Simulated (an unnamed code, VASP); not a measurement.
## One calculation of Ir, two programs

INCAR

```
  ALGO = Normal
  EDIFF = 1E-6
  ENCUT = 520
  GGA = CA
  ISIF = 2
  ISMEAR = 0
  LASPH = T
  LCHARG = F
  LREAL = F
  LWAVE = F
  NBANDS = 10
  NELM = 100
  PREC = Accurate
  SIGMA = 0.03
```

File KPOINTS:

```
k-points
0
Gamma
  14 14 14
```

POSCAR

```
Ir
1.0
    0.0000000000      1.9060927672      1.9060927672
    1.9060927672      0.0000000000      1.9060927672
    1.9060927672      1.9060927672      0.0000000000
Ir
1
Direct
    0.0000000000      0.0000000000      0.0000000000
```

Input for the unnamed code:

```yaml
crystal:
  lattice:
    - [0.0, 1.9060927672, 1.9060927672]
    - [1.9060927672, 0.0, 1.9060927672]
    - [1.9060927672, 1.9060927672, 0.0]
  atoms:
    - { symbol: Ir, position: [0.0, 0.0, 0.0] }
hamiltonian:
  xc: lda
  pseudopotentials:
    kind: paw
    paw:
      Ir: "pseudopotentials/Ir.paw"
basis:
  ecutwfc: 420
  fft_grid_basis: typed
kpoints:
  mp_grid: { grid: [14, 14, 14], shift: [0, 0, 0] }
magnetization:
  spin_polarized: false
scf:
  occupations: { method: gaussian, width: 0.03 }
  lower_state_search: "off"
output:
  stress: true
```

Alike in both runs: task single point; functional LDA; k mesh 14 × 14 × 14; occupations gaussian, width 0.03 eV; no spin polarisation.

|  | VASP | unnamed code |
| --- | --- | --- |
| version | VASP 6.6.1 | unnamed code |
| potentials or method | VASP PAW LDA potentials, release 64 (Ir), cutoff 520 eV | plane waves (420 eV) with PAW, scalar-relativistic |
| valence electrons in the cell | 9 | 17 |

VASP gave:

* pressure (GPa): 2.4

Which values does the unnamed code return?

Pressure (GPa): -0.2.

LDA's correlation is that of Perdew and Zunger in VASP and of Perdew and Wang (1992) in the unnamed code. VASP's potentials hold 9 valence electrons a cell and the unnamed code's 17, so a difference there can come from the potentials and not from the codes.

Spin-orbit coupling is off throughout.

Cost of the runs:

- unnamed code: 0.61 s of wall time on 2 threads of an Arm Neoverse V2, started by `dft run input.yaml --threads 2 --pin off --max-ram 5120MiB --backend cpu --events-out ev --progress --plain --runs-dir out`.

Each run was timed once on a host shared with other jobs, which can slow it. A time includes anything else that the run computed. The unnamed code was a development build.
